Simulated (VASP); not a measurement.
# BAs in VASP: single point with PBE+D4

Aim: the single point of BAs with PBE+D4.

Program: VASP 6.6.1. These are calculated values, not measurements. Logs are shortened: lines on timing, memory, paths and dates and some standing lists are left out, and cuts for length are marked.

**1. The cell of the first run**

The cell holds a slab with vacuum, 2 atoms: a = 3.377 Å, b = 3.377 Å, c = 21.060 Å, α = 90.00°, β = 90.00°, γ = 120.00°.

**2. Single point, PBE+D4**

The input, INCAR:

```
SYSTEM = BAs
PREC = Accurate
ENCUT = 420
EDIFF = 1E-6
ISMEAR = 0
SIGMA = 0.04
LREAL = .FALSE.
LASPH = .TRUE.
NELM = 120
ALGO = Normal
ISIF = 2
LWAVE = .FALSE.
LCHARG = .FALSE.
LDIPOL = .TRUE.
IDIPOL = 3
DIPOL = 0.5 0.5 0.645
GGA = PE
IVDW = 13
NBANDS = 11
GGA_COMPAT = .FALSE.
NELMDL = -8
```

The input, KPOINTS:

```
Automatic mesh
0
G
  12 12 1
  0 0 0
```

The input, POSCAR:

```
BAs
1.0
    3.3770248139      0.0000000000      0.0000000000
   -1.6885124070      2.9245892781      0.0000000000
    0.0000000000      0.0000000000     21.0600000000
B As
1 1
Direct
    0.3333333333      0.6666666667      0.6454859036
    0.0000000000      0.0000000000      0.6441442856
```

Potentials or basis: VASP PAW PBE potentials, release 64 (B, As).

On the command line:

```console
> cat potpaw_PBE.64/B/POTCAR potpaw_PBE.64/As/POTCAR > POTCAR
> mpirun -np 1 vasp_std > vasp.out
```

OUTCAR:

```text
SYSTEM = BAs
   PREC = Accurate
   ENCUT = 420
   EDIFF = 1E-6
   ISMEAR = 0
   LREAL = .FALSE.
   LASPH = .TRUE.
   NELM = 120
   ISIF = 2
   GGA = PE
   IVDW = 13
   NELMDL = -8

 ion  position               nearest neighbor table
   1  0.333  0.667  0.645-   2 1.95   2 1.95   2 1.95
   2  0.000  0.000  0.644-   1 1.95   1 1.95   1 1.95

  LATTYP: Found a hexagonal cell.
 ALAT       =     3.3770248139
 C/A-ratio  =     6.2362585887

  Lattice vectors:

 A1 = (   3.3770248139,   0.0000000000,   0.0000000000)
 A2 = (  -1.6885124070,   2.9245892781,   0.0000000000)
 A3 = (   0.0000000000,   0.0000000000,  21.0600000000)

Analysis of symmetry for initial positions (statically):
=====================================================================
 Subroutine PRICEL returns:
 Original cell was already a primitive cell.

 Routine SETGRP: Setting up the symmetry group for a
 hexagonal supercell.

 Subroutine GETGRP returns: Found  6 space group operations
 (whereof  6 operations were pure point group operations)
 out of a pool of 24 trial point group operations.

The static configuration has the point symmetry C_3v.

Analysis of symmetry for dynamics (positions and initial velocities):
=====================================================================
 Subroutine PRICEL returns:
 Original cell was already a primitive cell.

 Routine SETGRP: Setting up the symmetry group for a
 hexagonal supercell.

 Subroutine GETGRP returns: Found  6 space group operations
 (whereof  6 operations were pure point group operations)
 out of a pool of 24 trial point group operations.

The dynamic configuration has the point symmetry C_3v.

 Subroutine INISYM returns: Found  6 space group operations
 (whereof  6 operations are pure point group operations),
 and found     1 'primitive' translations

----------------------------------------------------------------------------------------

                                     Primitive cell

  volume of cell :     207.9972

  direct lattice vectors                    reciprocal lattice vectors
     3.377024814  0.000000000  0.000000000     0.296118641  0.170964177  0.000000000
    -1.688512407  2.924589278  0.000000000     0.000000000  0.341928355  0.000000000
     0.000000000  0.000000000 21.060000000     0.000000000  0.000000000  0.047483381

  length of vectors
     3.377024814  3.377024814 21.060000000     0.341928355  0.341928355  0.047483381

  position of ions in fractional coordinates (direct lattice)
     0.333333333  0.666666667  0.645485904
     0.000000000  0.000000000  0.644144286

  ion indices of the primitive-cell ions
   primitive index   ion index
                 1           1
                 2           2

----------------------------------------------------------------------------------------

 KPOINTS: Automatic mesh

Automatic generation of k-mesh.
 Grid dimensions read from file:
 generate k-points for:   12   12    1

 Generating k-lattice:

  Cartesian coordinates                     Fractional coordinates (reciprocal lattice)
     0.024676553  0.014247015  0.000000000     0.083333333 -0.000000000  0.000000000
     0.000000000  0.028494030  0.000000000     0.000000000  0.083333333  0.000000000
     0.000000000  0.000000000  0.047483381     0.000000000  0.000000000  1.000000000

  Length of vectors
     0.028494030  0.028494030  0.047483381

  Shift w.r.t. Gamma in fractional coordinates (k-lattice)
     0.000000000  0.000000000  0.000000000

 Subroutine IBZKPT returns following result:
 ===========================================

 Found     19 irreducible k-points:

 Following reciprocal coordinates:
            Coordinates               Weight
  0.000000  0.000000  0.000000      1.000000
  0.083333  0.000000  0.000000      6.000000
  0.166667  0.000000  0.000000      6.000000
  0.250000  0.000000  0.000000      6.000000
  0.333333 -0.000000  0.000000      6.000000
  0.416667  0.000000  0.000000      6.000000
[... 11 lines left out ...]
  0.333333  0.250000  0.000000     12.000000
  0.333333  0.333333  0.000000      2.000000
   k-points           NKPTS =     19   k-points in BZ     NKDIM =     19   number of bands    NBANDS=     11
   number of dos      NEDOS =    301   number of ions     NIONS =      2
   total plane-waves  NPLWV =  82944
   dimension x,y,z NGX =    24 NGY =   24 NGZ =  144
   dimension x,y,z NGXF=    48 NGYF=   48 NGZF=  288
   ions per type =               1   1
   NGX,Y,Z   is equivalent  to a cutoff of  11.81, 11.81, 11.37 a.u.
   NGXF,Y,Z  is equivalent  to a cutoff of  23.63, 23.63, 22.73 a.u.
 SYSTEM =  BAs
   PREC   = accura    normal or accurate (medium, high low for compatibility)
   ISTART =      0    job   : 0-new  1-cont  2-samecut
   ICHARG =      2    charge: 1-file 2-atom 10-const
   ISPIN  =      1    spin polarized calculation?
   LNONCOLLINEAR =      F non collinear calculations
   LSORBIT =      F    spin-orbit coupling
   LASPH  =      T    aspherical Exc in radial PAW
   ENCUT  =  420.0 eV  30.87 Ry    5.56 a.u.   5.64  5.64 35.19*2*pi/ulx,y,z
   NELM   =    120;   NELMIN=  2; NELMDL= -8     # of ELM steps
   EDIFF  = 0.1E-05   stopping-criterion for ELM
   LREAL  =      F    real-space projection
   EDIFFG = 0.1E-04   stopping-criterion for IOM
   NSW    =      0    number of steps for IOM
   IBRION =     -1    ionic relax: 0-MD 1-quasi-New 2-CG
   NFREE  =      0    steps in history (QN), initial steepest desc. (CG)
   ISIF   =      2    stress and relaxation
   ISYM   =      2    0-nonsym 1-usesym 2-fastsym
   POTIM  = 0.5000    time-step for ionic-motion
   TEBEG  =    0.0;   TEEND  =   0.0 temperature during run
   PSTRESS=    0.0 pullay stress
   NELECT =       8.0000    total number of electrons
   NUPDOWN=      -1.0000    fix difference up-down
   EMIN   =  10.00;   EMAX   =-10.00  energy-range for DOS
   EFERMI =   0.00;   METHOD = LEGACY
   ISMEAR =     0;   SIGMA  =   0.04  broadening in eV -4-tet -1-fermi 0-gaus
   EFERMI_NEDOS =   21; number of points for ismear=-14 and -15
   IALGO  =     38    algorithm
   IMIX   =      4    mixing-type and parameters
     AMIX     =   0.40;   BMIX     =  1.00
     AMIX_MAG =   1.60;   BMIX_MAG =  1.00
  volume/ion in A,a.u.               =     104.00       701.82
  Fermi-wavevector in a.u.,A,eV,Ry     =   0.552610  1.044282  4.154922  0.305378
  Thomas-Fermi vector in A             =   1.585125
   LORBIT       =      0    0 simple, 1 ext, 2 COOP (PROOUT), +10 PAW based schemes
   GGA     = PE    functional components
   LHFCALC =     F    Hartree Fock is set to
   AEXX    =    0.0000 exact exchange contribution
   IVDW    =    13    specifies the selected vdW correction
   LEPSILON=     F    determine dielectric tensor
   LRPA    =     F    only Hartree local field effects (RPA)
 non-spin polarized calculation
 Gauss-broadening in eV      SIGMA  =   0.04
  energy-cutoff  :      420.00
  volume of cell :      208.00
 maximum number of plane-waves:      4099
 NGX is ok and might be reduce to    24
   NGX = 11   NGY = 11   NGZ = 71

 dipolmoment           0.000000      0.000000     -0.000001 electrons x Angstroem

 number of electron       7.9999999 magnetization

 dipolmoment           0.000000      0.000000      0.001278 electrons x Angstroem

 Free energy of the ion-electron system (eV)
  ---------------------------------------------------
  ext. energy  EPLUGINS =         0.00000000
  ---------------------------------------------------
  free energy    TOTEN  =       -10.64102173 eV

  energy without entropy =      -10.64102173  energy(sigma->0) =      -10.64102173

 E-fermi :  -3.2623     XC(G=0):  -2.0644

 val. band max:       -3.4941945713   @ k =   0.3333   0.3333   0.0000
 cond. band min:      -2.7482165915   @ k =   0.3333   0.3333   0.0000
 fundamental gap:      0.7459779798
 Fermi energy:        -3.2622635358

 k-point     1 :       0.0000    0.0000    0.0000
  band No.  band energies     occupation
      1     -17.3408      2.00000
      2      -7.4429      2.00000
      3      -5.0149      2.00000
      4      -5.0149      2.00000
      5       0.1078      0.00000
      6       0.3767      0.00000
      7       1.1555      0.00000
      8       1.3415      0.00000
      9       1.3415      0.00000
     10       1.4792      0.00000
     11       2.3881      0.00000

 k-point     2 :       0.0833    0.0000    0.0000
  band No.  band energies     occupation
      1     -17.2441      2.00000
      2      -7.3336      2.00000
      3      -5.6497      2.00000
      4      -5.2265      2.00000
      5       0.2318      0.00000
      6       0.5091      0.00000
      7       1.2733      0.00000
      8       1.5844      0.00000
      9       1.6429      0.00000
     10       1.7639      0.00000
     11       2.5017      0.00000

 k-point     3 :       0.1667    0.0000    0.0000
  band No.  band energies     occupation
      1     -16.9575      2.00000
      2      -7.0330      2.00000
      3      -7.0072      2.00000
      4      -5.7169      2.00000
      5       0.1862      0.00000
      6       0.6174      0.00000
      7       1.6167      0.00000
      8       1.9625      0.00000
      9       2.5602      0.00000
     10       2.7991      0.00000
     11       2.8807      0.00000
[... 197 lines left out ...]
 k-point    18 :       0.3333    0.2500    0.0000
  band No.  band energies     occupation
      1     -14.6037      2.00000
      2     -11.3454      2.00000
      3      -9.1325      2.00000
      4      -3.9881      2.00000
      5      -2.2762      0.00000
      6       2.4689      0.00000
      7       3.1944      0.00000
      8       4.2655      0.00000
      9       5.0683      0.00000
     10       5.7690      0.00000
     11       5.9820      0.00000

 k-point    19 :       0.3333    0.3333    0.0000
  band No.  band energies     occupation
      1     -14.4205      2.00000
      2     -11.4041      2.00000
      3      -9.5034      2.00000
      4      -3.4942      2.00000
      5      -2.7482      0.00000
      6       2.9004      0.00000
      7       3.1386      0.00000
      8       4.9800      0.00000
      9       5.6644      0.00000
     10       6.0242      0.00000
     11       6.4447      0.00000

------------------------ aborting loop because EDIFF is reached ----------------------------------------

 vacuum level on the upper side and lower side of the slab       (xc-potential included)        -0.163        -0.185

  DFT-D4 for vdW energy calculation

  Edisp (eV):   -0.32187

  FORCE on cell =-STRESS in cart. coord.  units (eV):
  Direction    XX          YY          ZZ          XY          YZ          ZX
  --------------------------------------------------------------------------------------
  -------------------------------------------------------------------------------------
  Total       0.04555     0.04555    -0.00740    -0.00000     0.00000     0.00000
  in kB       0.35085     0.35085    -0.05704    -0.00000     0.00000     0.00000
  external pressure =        0.21 kB  Pullay stress =        0.00 kB

 VOLUME and BASIS-vectors are now :
 -----------------------------------------------------------------------------
  energy-cutoff  :      420.00
  volume of cell :      208.00
      direct lattice vectors                 reciprocal lattice vectors
     3.377024814  0.000000000  0.000000000     0.296118641  0.170964177  0.000000000
    -1.688512407  2.924589278  0.000000000     0.000000000  0.341928355  0.000000000
     0.000000000  0.000000000 21.060000000     0.000000000  0.000000000  0.047483381

 POSITION                                       TOTAL-FORCE (eV/Angst)
 -----------------------------------------------------------------------------------
     -0.00000      1.94973     13.59393        -0.000000      0.000000     -0.032955
      0.00000      0.00000     13.56568         0.000000      0.000000      0.032955
 -----------------------------------------------------------------------------------
    total drift:                               -0.000001      0.000000      0.000002

  FREE ENERGIE OF THE ION-ELECTRON SYSTEM (eV)
  ---------------------------------------------------
  free  energy   TOTEN  =       -10.9628916653 eV

  energy  without entropy=      -10.9628916653  energy(sigma->0) =      -10.96289167

 vacuum level on the upper side and lower side of the slab         1.270         1.245
```

Wall time 67 s (1 thread of Intel Xeon 8481C, shared host); peak memory 0.27 GiB.

What came out:

* Free energy: -10.9629 eV
* Largest force: 0.033 eV/Å
* Band gap on the k mesh: 0.75 eV
* Dispersion energy per atom: -0.161 eV

Forces on the atoms (eV/Å):
```
B    0.000  0.000 -0.033
As   0.000  0.000  0.033
```

Caveat: semilocal functionals underestimate gaps, and a narrow one can read as zero.
